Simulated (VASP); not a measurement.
# CdF2 (Fm-3m) in VASP: notebook

Runs on CdF2. Level: r2SCAN. Tasks: single point.

All numbers are computed with VASP 6.6.1; they aren't measurements. Logs are shortened: lines on timing, memory, paths and dates and some standing lists are left out, and cuts for length are marked.

## (1) The cell of the first run

It takes space group Fm-3m (No. 225, cubic). Conventional cell: a = 5.388 Å, b = 5.388 Å, c = 5.388 Å, α = 90.00°, β = 90.00°, γ = 90.00°. Within 3.1 Å of Cd (site symmetry m-3m) lie 8 F at 2.33 Å. F (site symmetry -43m) has 4 Cd at 2.33 Å and 6 F at 2.69 Å within 3.1 Å.

## (2) Single point, r2SCAN

POSCAR

```
CdF2
1.0
    2.6940000000      2.6940000000      0.0000000000
   -2.6940000000      2.6940000000      0.0000000000
    0.0000000000      2.6940000000      2.6940000000
Cd F
1 2
Direct
    0.0000000000      0.0000000000      0.0000000000
    0.2500000000      0.7500000000      0.5000000000
    0.7500000000      0.2500000000      0.5000000000
```

INCAR.step1

```
SYSTEM = CdF2
ALGO = Normal ; EDIFF = 1E-5
ENCUT = 770 ; GGA = PE
GGA_COMPAT = .False. ; ISMEAR = -1
LASPH = .True. ; LCHARG = .False.
LREAL = .False. ; LWAVE = .True.
NBANDS = 24 ; NELM = 120
PREC = Accurate ; SIGMA = 0.1
```

INCAR.step2

```
SYSTEM = CdF2
ALGO = Normal ; EDIFF = 1E-6
ENCUT = 770 ; GGA_COMPAT = .False.
ISIF = 2 ; ISMEAR = -1
ISTART = 1 ; LASPH = .True.
LCHARG = .False. ; LMIXTAU = .True.
LREAL = .False. ; LWAVE = .False.
METAGGA = R2SCAN ; NBANDS = 24
NELM = 120 ; PREC = Accurate
SIGMA = 0.1
```

KPOINTS

```
k-points
0
Gamma
  12 12 12
  0 0 0
```

Potentials or basis: VASP PAW PBE potentials, release 64 (Cd_sv_GW, F).

On the command line:

```sh
> cat potpaw_PBE.64/Cd_sv_GW/POTCAR potpaw_PBE.64/F/POTCAR > POTCAR
> cp INCAR.step1 INCAR
> mpirun -np 1 vasp_std > vasp.out
> cp INCAR.step2 INCAR
> mpirun -np 1 vasp_std > vasp.out
```

OUTCAR:

```text
SYSTEM = CdF2
   EDIFF = 1E-6
   ENCUT = 770
   ISIF = 2
   ISMEAR = -1
   ISTART = 1
   LASPH = .True.
   LREAL = .False.
   METAGGA = R2SCAN
   NELM = 120
   PREC = Accurate

 ion  position               nearest neighbor table
   1  0.000  0.000  0.000-
   2  0.250  0.750  0.500-
   3  0.750  0.250  0.500-

  LATTYP: Found a face centered cubic cell.
 ALAT       =     5.3880000000

  Lattice vectors:

 A1 = (   0.0000000000,   2.6940000000,   2.6940000000)
 A2 = (   2.6940000000,   0.0000000000,   2.6940000000)
 A3 = (   2.6940000000,   2.6940000000,   0.0000000000)

Analysis of symmetry for initial positions (statically):
=====================================================================
 Subroutine PRICEL returns:
 Original cell was already a primitive cell.

 Routine SETGRP: Setting up the symmetry group for a
 face centered cubic supercell.

 Subroutine GETGRP returns: Found 48 space group operations
 (whereof 48 operations were pure point group operations)
 out of a pool of 48 trial point group operations.

The static configuration has the point symmetry O_h .

Analysis of symmetry for dynamics (positions and initial velocities):
=====================================================================
 Subroutine PRICEL returns:
 Original cell was already a primitive cell.

 Routine SETGRP: Setting up the symmetry group for a
 face centered cubic supercell.

 Subroutine GETGRP returns: Found 48 space group operations
 (whereof 48 operations were pure point group operations)
 out of a pool of 48 trial point group operations.

The dynamic configuration has the point symmetry O_h .

 Subroutine INISYM returns: Found 48 space group operations
 (whereof 48 operations are pure point group operations),
 and found     1 'primitive' translations

----------------------------------------------------------------------------------------

                                     Primitive cell

  volume of cell :      39.1041

  direct lattice vectors                    reciprocal lattice vectors
     2.694000000  2.694000000  0.000000000     0.185597624  0.185597624 -0.185597624
    -2.694000000  2.694000000  0.000000000    -0.185597624  0.185597624 -0.185597624
     0.000000000  2.694000000  2.694000000     0.000000000  0.000000000  0.371195249

[... 73 lines left out ...]
   NGX,Y,Z   is equivalent  to a cutoff of  15.71, 15.71, 15.71 a.u.
   NGXF,Y,Z  is equivalent  to a cutoff of  31.42, 31.42, 31.42 a.u.
 SYSTEM =  CdF2
   PREC   = accura    normal or accurate (medium, high low for compatibility)
   ISTART =      1    job   : 0-new  1-cont  2-samecut
   ICHARG =      0    charge: 1-file 2-atom 10-const
   ISPIN  =      1    spin polarized calculation?
   LNONCOLLINEAR =      F non collinear calculations
   LSORBIT =      F    spin-orbit coupling
   LASPH  =      T    aspherical Exc in radial PAW
   ENCUT  =  770.0 eV  56.59 Ry    7.52 a.u.   8.62  8.62  8.62*2*pi/ulx,y,z
   NELM   =    120;   NELMIN=  2; NELMDL=  0     # of ELM steps
   EDIFF  = 0.1E-05   stopping-criterion for ELM
   LREAL  =      F    real-space projection
   EDIFFG = 0.1E-04   stopping-criterion for IOM
   NSW    =      0    number of steps for IOM
   IBRION =     -1    ionic relax: 0-MD 1-quasi-New 2-CG
   NFREE  =      0    steps in history (QN), initial steepest desc. (CG)
   ISIF   =      2    stress and relaxation
   ISYM   =      2    0-nonsym 1-usesym 2-fastsym
   POTIM  = 0.5000    time-step for ionic-motion
   TEBEG  =    0.0;   TEEND  =   0.0 temperature during run
   PSTRESS=    0.0 pullay stress
   NELECT =      34.0000    total number of electrons
   NUPDOWN=      -1.0000    fix difference up-down
   EMIN   =  10.00;   EMAX   =-10.00  energy-range for DOS
   EFERMI =   0.00;   METHOD = LEGACY
   ISMEAR =    -1;   SIGMA  =   0.10  broadening in eV -4-tet -1-fermi 0-gaus
   EFERMI_NEDOS =   21; number of points for ismear=-14 and -15
   IALGO  =     38    algorithm
   IMIX   =      4    mixing-type and parameters
     AMIX     =   0.40;   BMIX     =  1.00
     AMIX_MAG =   1.60;   BMIX_MAG =  1.00
  volume/ion in A,a.u.               =      13.03        87.96
  Fermi-wavevector in a.u.,A,eV,Ry     =   1.562525  2.952743 33.218397  2.441483
  Thomas-Fermi vector in A             =   2.665430
   LORBIT       =      0    0 simple, 1 ext, 2 COOP (PROOUT), +10 PAW based schemes
   METAGGA = R2SCAN    functional components
   LHFCALC =     F    Hartree Fock is set to
   AEXX    =    0.0000 exact exchange contribution
   IVDW    =     0    specifies the selected vdW correction
   LEPSILON=     F    determine dielectric tensor
   LRPA    =     F    only Hartree local field effects (RPA)
 non-spin polarized calculation
  energy-cutoff  :      770.00
  volume of cell :       39.10
 maximum number of plane-waves:      1924
   NGX = 17   NGY = 17   NGZ = 17

 number of electron      33.9999995 magnetization

 Free energy of the ion-electron system (eV)
  ---------------------------------------------------
  ext. energy  EPLUGINS =         0.00000000
  ---------------------------------------------------
  free energy    TOTEN  =       -33.84560353 eV

  energy without entropy =      -33.84560353  energy(sigma->0) =      -33.84560353

 E-fermi :   2.1874     XC(G=0): -11.2070

 val. band max:        0.0729588662   @ k =   0.5000   0.5000   0.2500
 cond. band min:       3.8617998053   @ k =   0.0000   0.0000   0.0000
 fundamental gap:      3.7888409392
 Fermi energy:         2.1873717285

 k-point     1 :       0.0000    0.0000    0.0000
  band No.  band energies     occupation
      1    -100.9085      2.00000
      2     -61.1071      2.00000
      3     -61.1071      2.00000
      4     -61.1071      2.00000
      5     -21.8498      2.00000
      6     -20.7904      2.00000
[... 637 lines left out ...]
     23      20.3990      0.00000
     24      22.3162      0.00000

 [... further k-points ...]
[... 5 lines left out ...]
  --------------------------------------------------------------------------------------
  -------------------------------------------------------------------------------------
  Total       -0.0959818     -0.0959818     -0.0959818      0.0000000      0.0000000     -0.0000000
  in kB       -3.9325742     -3.9325742     -3.9325742      0.0000000      0.0000000     -0.0000000
  external PRESSURE =      -3.9325742 kB  Pullay stress =       0.0000000 kB

 VOLUME and BASIS-vectors are now :
 -----------------------------------------------------------------------------
  energy-cutoff  :      770.00
  volume of cell :       39.10
      direct lattice vectors                 reciprocal lattice vectors
     2.694000000  2.694000000  0.000000000     0.185597624  0.185597624 -0.185597624
    -2.694000000  2.694000000  0.000000000    -0.185597624  0.185597624 -0.185597624
     0.000000000  2.694000000  2.694000000     0.000000000  0.000000000  0.371195249

 POSITION                                       TOTAL-FORCE (eV/Angst)
 -----------------------------------------------------------------------------------
      0.00000      0.00000      0.00000        -0.000000     -0.000000      0.000000
     -1.34700      4.04100      1.34700         0.000000      0.000000     -0.000000
      1.34700      4.04100      1.34700         0.000000     -0.000000      0.000000
 -----------------------------------------------------------------------------------
    total drift:                                0.000000      0.000000      0.000000

  FREE ENERGIE OF THE ION-ELECTRON SYSTEM (eV)
  ---------------------------------------------------
  free  energy   TOTEN  =       -33.8456035263 eV

  energy  without entropy=      -33.8456035256  energy(sigma->0) =      -33.84560353
```

OUTCAR.step1:

```text
SYSTEM = CdF2
   EDIFF = 1E-5
   ENCUT = 770
   GGA = PE
   ISMEAR = -1
   LASPH = .True.
   LREAL = .False.
   NELM = 120
[... 869 lines left out ...]
      0.00000      0.00000      0.00000        -0.000000     -0.000000      0.000000
     -1.34700      4.04100      1.34700         0.000000      0.000000      0.000000
      1.34700      4.04100      1.34700        -0.000000     -0.000000      0.000000
 -----------------------------------------------------------------------------------
    total drift:                                0.000000      0.000000      0.000000

  FREE ENERGIE OF THE ION-ELECTRON SYSTEM (eV)
  ---------------------------------------------------
  free  energy   TOTEN  =       -10.9828858567 eV

  energy  without entropy=      -10.9828858389  energy(sigma->0) =      -10.98288585
```

OSZICAR.step1:

```text
N       E                     dE             d eps       ncg     rms          rms(c)
DAV:   1     0.707314542042E+03    0.70731E+03   -0.24371E+04  3480   0.250E+03
DAV:   2     0.564921926642E+02   -0.65082E+03   -0.59025E+03  3472   0.729E+02
DAV:   3    -0.102507198388E+02   -0.66743E+02   -0.65867E+02  5272   0.260E+02
DAV:   4    -0.125721541579E+02   -0.23214E+01   -0.23206E+01  3928   0.525E+01
DAV:   5    -0.126687894072E+02   -0.96635E-01   -0.96632E-01  5248   0.107E+01    0.126E+01
DAV:   6    -0.109856539893E+02    0.16831E+01   -0.39464E+00  5096   0.487E+01    0.104E+01
DAV:   7    -0.109944438521E+02   -0.87899E-02   -0.47874E-01  3592   0.712E+00    0.691E+00
DAV:   8    -0.109927713465E+02    0.16725E-02   -0.14693E-01  4672   0.671E+00    0.147E+00
DAV:   9    -0.109826224255E+02    0.10149E-01   -0.38378E-02  5208   0.464E+00    0.238E-01
DAV:  10    -0.109828390864E+02   -0.21666E-03   -0.24422E-03  4240   0.564E-01    0.206E-01
DAV:  11    -0.109828831206E+02   -0.44034E-04   -0.34326E-04  5024   0.528E-01    0.488E-02
DAV:  12    -0.109828858567E+02   -0.27362E-05   -0.36753E-05  4152   0.629E-02
   1 F= -.10982886E+02 E0= -.10982886E+02  d E =-.178798E-07
```

Run time: 6.8 min. Hardware: 1 thread of Intel Xeon Platinum 8259CL at 2.50GHz (Skylake/Cascade Lake), shared host; peak memory 0.31 GiB.

Results:

- Free energy: -33.8456 eV
- Pressure: -0.4 GPa
- Band gap on the k mesh: 3.79 eV (least direct gap 4.31 eV)

Caveat: the PAW data sets were made with another functional, which shifts forces and pressure a little.

## (3) Single point, r2SCAN

This run uses another cell than the first one, of 13.28 Å³/atom.

POSCAR

```
CdF2
1.0
    2.7109533989      2.7109533989      0.0000000000
   -2.7109533989      2.7109533989      0.0000000000
    0.0000000000      2.7109533989      2.7109533989
Cd F
1 2
Direct
    0.0000000000      0.0000000000      0.0000000000
    0.2500000000      0.7500000000      0.5000000000
    0.7500000000      0.2500000000      0.5000000000
```

INCAR.step1

```
SYSTEM = CdF2
PREC = Accurate
ENCUT = 770
ISMEAR = 0
SIGMA = 0.01
LREAL = .FALSE.
LASPH = .TRUE.
NELM = 120
NBANDS = 24
GGA = PE
ALGO = Normal
EDIFF = 1E-5
LWAVE = .TRUE.
LCHARG = .FALSE.
GGA_COMPAT = .FALSE.
```

INCAR.step2

```
SYSTEM = CdF2
PREC = Accurate
ENCUT = 770
EDIFF = 1E-6
ISMEAR = 0
SIGMA = 0.01
LREAL = .FALSE.
LASPH = .TRUE.
NELM = 120
ALGO = Normal
ISIF = 2
LWAVE = .FALSE.
LCHARG = .FALSE.
METAGGA = R2SCAN
LMIXTAU = .TRUE.
NBANDS = 24
ISTART = 1
GGA_COMPAT = .FALSE.
```

KPOINTS

```
regular mesh
0
G
  8 8 8
  0 0 0
```

Potentials or basis: VASP PAW PBE potentials, release 64 (Cd_sv_GW, F).

On the command line:

```sh
> cat potpaw_PBE.64/Cd_sv_GW/POTCAR potpaw_PBE.64/F/POTCAR > POTCAR
> cp INCAR.step1 INCAR
> mpirun -np 1 vasp_std > vasp.out
> cp INCAR.step2 INCAR
> mpirun -np 1 vasp_std > vasp.out
```

OUTCAR:

```text
SYSTEM = CdF2
   PREC = Accurate
   ENCUT = 770
   EDIFF = 1E-6
   ISMEAR = 0
   LREAL = .FALSE.
   LASPH = .TRUE.
   NELM = 120
   ISIF = 2
   METAGGA = R2SCAN
   ISTART = 1

 ion  position               nearest neighbor table
   1  0.000  0.000  0.000-
   2  0.250  0.750  0.500-
   3  0.750  0.250  0.500-

  LATTYP: Found a face centered cubic cell.
 ALAT       =     5.4219067978

  Lattice vectors:

 A1 = (   0.0000000000,   2.7109533989,   2.7109533989)
 A2 = (   2.7109533989,   0.0000000000,   2.7109533989)
 A3 = (   2.7109533989,   2.7109533989,   0.0000000000)

Analysis of symmetry for initial positions (statically):
=====================================================================
 Subroutine PRICEL returns:
 Original cell was already a primitive cell.

 Routine SETGRP: Setting up the symmetry group for a
 face centered cubic supercell.

 Subroutine GETGRP returns: Found 48 space group operations
 (whereof 48 operations were pure point group operations)
 out of a pool of 48 trial point group operations.

The static configuration has the point symmetry O_h .

Analysis of symmetry for dynamics (positions and initial velocities):
=====================================================================
 Subroutine PRICEL returns:
 Original cell was already a primitive cell.

 Routine SETGRP: Setting up the symmetry group for a
 face centered cubic supercell.

 Subroutine GETGRP returns: Found 48 space group operations
 (whereof 48 operations were pure point group operations)
 out of a pool of 48 trial point group operations.

The dynamic configuration has the point symmetry O_h .

 Subroutine INISYM returns: Found 48 space group operations
 (whereof 48 operations are pure point group operations),
 and found     1 'primitive' translations
[... 103 lines left out ...]
   ISIF   =      2    stress and relaxation
   ISYM   =      2    0-nonsym 1-usesym 2-fastsym
   POTIM  = 0.5000    time-step for ionic-motion
   TEBEG  =    0.0;   TEEND  =   0.0 temperature during run
   PSTRESS=    0.0 pullay stress
   NELECT =      34.0000    total number of electrons
   NUPDOWN=      -1.0000    fix difference up-down
   EMIN   =  10.00;   EMAX   =-10.00  energy-range for DOS
   EFERMI =   0.00;   METHOD = LEGACY
   ISMEAR =     0;   SIGMA  =   0.01  broadening in eV -4-tet -1-fermi 0-gaus
   EFERMI_NEDOS =   21; number of points for ismear=-14 and -15
   IALGO  =     38    algorithm
   IMIX   =      4    mixing-type and parameters
     AMIX     =   0.40;   BMIX     =  1.00
     AMIX_MAG =   1.60;   BMIX_MAG =  1.00
  volume/ion in A,a.u.               =      13.28        89.63
  Fermi-wavevector in a.u.,A,eV,Ry     =   1.552753  2.934278 32.804223  2.411042
  Thomas-Fermi vector in A             =   2.657083
   LORBIT       =      0    0 simple, 1 ext, 2 COOP (PROOUT), +10 PAW based schemes
   METAGGA = R2SCAN    functional components
   LHFCALC =     F    Hartree Fock is set to
   AEXX    =    0.0000 exact exchange contribution
   IVDW    =     0    specifies the selected vdW correction
   LEPSILON=     F    determine dielectric tensor
   LRPA    =     F    only Hartree local field effects (RPA)
 non-spin polarized calculation
 Gauss-broadening in eV      SIGMA  =   0.01
  energy-cutoff  :      770.00
  volume of cell :       39.85
 maximum number of plane-waves:      1964
   NGX = 17   NGY = 17   NGZ = 17

 number of electron      33.9999998 magnetization

 Free energy of the ion-electron system (eV)
  ---------------------------------------------------
  ext. energy  EPLUGINS =         0.00000000
  ---------------------------------------------------
  free energy    TOTEN  =       -33.84095892 eV

  energy without entropy =      -33.84095892  energy(sigma->0) =      -33.84095892

 E-fermi :   0.0394     XC(G=0): -11.0949

 val. band max:       -0.1003637633   @ k =   0.5000   0.5000   0.2500
 cond. band min:       3.6189327583   @ k =   0.0000   0.0000   0.0000
 fundamental gap:      3.7192965216
 Fermi energy:         0.0394172953

 k-point     1 :       0.0000    0.0000    0.0000
  band No.  band energies     occupation
      1    -101.1249      2.00000
      2     -61.3217      2.00000
      3     -61.3217      2.00000
      4     -61.3217      2.00000
      5     -21.9205      2.00000
      6     -20.9104      2.00000
[... 637 lines left out ...]
     23      19.2584      0.00000
     24      22.8130      0.00000

 [... further k-points ...]
[... 5 lines left out ...]
  --------------------------------------------------------------------------------------
  -------------------------------------------------------------------------------------
  Total       -0.6015911     -0.6015911     -0.6015911      0.0000000     -0.0000000      0.0000000
  in kB      -24.1888861    -24.1888861    -24.1888861      0.0000000     -0.0000000      0.0000000
  external PRESSURE =     -24.1888861 kB  Pullay stress =       0.0000000 kB

 VOLUME and BASIS-vectors are now :
 -----------------------------------------------------------------------------
  energy-cutoff  :      770.00
  volume of cell :       39.85
      direct lattice vectors                 reciprocal lattice vectors
     2.710953399  2.710953399  0.000000000     0.184436959  0.184436959 -0.184436959
    -2.710953399  2.710953399  0.000000000    -0.184436959  0.184436959 -0.184436959
     0.000000000  2.710953399  2.710953399     0.000000000  0.000000000  0.368873917

 POSITION                                       TOTAL-FORCE (eV/Angst)
 -----------------------------------------------------------------------------------
      0.00000      0.00000      0.00000         0.000000      0.000000      0.000000
     -1.35548      4.06643      1.35548        -0.000000     -0.000000     -0.000000
      1.35548      4.06643      1.35548         0.000000      0.000000      0.000000
 -----------------------------------------------------------------------------------
    total drift:                                0.000000      0.000000      0.000000

  FREE ENERGIE OF THE ION-ELECTRON SYSTEM (eV)
  ---------------------------------------------------
  free  energy   TOTEN  =       -33.8409589206 eV

  energy  without entropy=      -33.8409589206  energy(sigma->0) =      -33.84095892
```

OUTCAR.step1:

```text
SYSTEM = CdF2
   PREC = Accurate
   ENCUT = 770
   ISMEAR = 0
   LREAL = .FALSE.
   LASPH = .TRUE.
   NELM = 120
[... 871 lines left out ...]
      0.00000      0.00000      0.00000        -0.000000      0.000000      0.000000
     -1.35548      4.06643      1.35548         0.000000     -0.000000      0.000000
      1.35548      4.06643      1.35548        -0.000000     -0.000000     -0.000000
 -----------------------------------------------------------------------------------
    total drift:                                0.000000      0.000000      0.000000

  FREE ENERGIE OF THE ION-ELECTRON SYSTEM (eV)
  ---------------------------------------------------
  free  energy   TOTEN  =       -11.0033520828 eV

  energy  without entropy=      -11.0033520828  energy(sigma->0) =      -11.00335208
```

Run time: 2.8 min. Hardware: 1 thread of Intel Xeon Platinum 8488C (Sapphire Rapids), shared host; peak memory 0.26 GiB.

What came out:

| Item | Value |
| --- | --- |
| Free energy | -33.8410 eV |
| Pressure | -2.4 GPa |
| Band gap on the k mesh | 3.72 eV (least direct gap 4.26 eV) |

Levels at points of the mesh, in eV from the valence-band top:
```tsv
k point	band 15	band 16	band 17	band 18	band 19	band 20
(0.00, 0.00, 0.00)	-0.54	-0.54	-0.54	3.72	13.52	13.52
(0.50, 0.00, 0.00)	-1.77	-0.42	-0.42	7.87	9.64	15.44
(0.50, 0.50, 0.00)	-0.49	-0.09	-0.09	8.74	10.47	12.16
```

Caveat: the PAW data sets were made with another functional, which shifts forces and pressure a little. A k mesh can miss the band edges.
